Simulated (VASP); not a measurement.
A run of VASP 6.6.1 is set up as follows.

Contents of INCAR:

```
  PREC = Accurate
  ENCUT = 600
  EDIFF = 1E-6
  ISMEAR = 0
  SIGMA = 0.1
  LREAL = False
  LASPH = True
  NELM = 200
  ALGO = Normal
  ISIF = 2
  LWAVE = False
  LCHARG = True
  ISPIN = 2
  MAGMOM = 0.81
  LORBIT = 11
  LMAXMIX = 4
  GGA = PE
  IVDW = 13
  LELF = True
  LVHAR = True
  NBANDS = 15
  GGA_COMPAT = False
```

File KPOINTS:

```
regular mesh
0
Gamma
  20 20 20
```

File POSCAR:

```
Ni
1.0
    0.0000000000      1.7416323996      1.7416323996
    1.7416323996      0.0000000000      1.7416323996
    1.7416323996      1.7416323996      0.0000000000
Ni
1
Direct
    0.0000000000      0.0000000000      0.0000000000
```

Potentials or basis: VASP PAW PBE potentials, release 64 (Ni).

Launch:

```sh
$ cat potpaw_PBE.64/Ni/POTCAR > POTCAR
$ mpirun -np 1 vasp_std > vasp.out
```

Question: Predict the site moments.

Answer: Ni +0.63 μB.

Question: What does it give for the net moment?

Answer: 0.62 μB per cell.

Question: What does it give for the dispersion energy per atom?

Answer: -0.467 eV.

Question: Predict the pressure.

Answer: -0.3 GPa.

The PBE+D4 single point behind this took 2.5 min of wall time on one MPI rank of Intel Xeon 8481C. The host was shared with other jobs, which can slow a run.
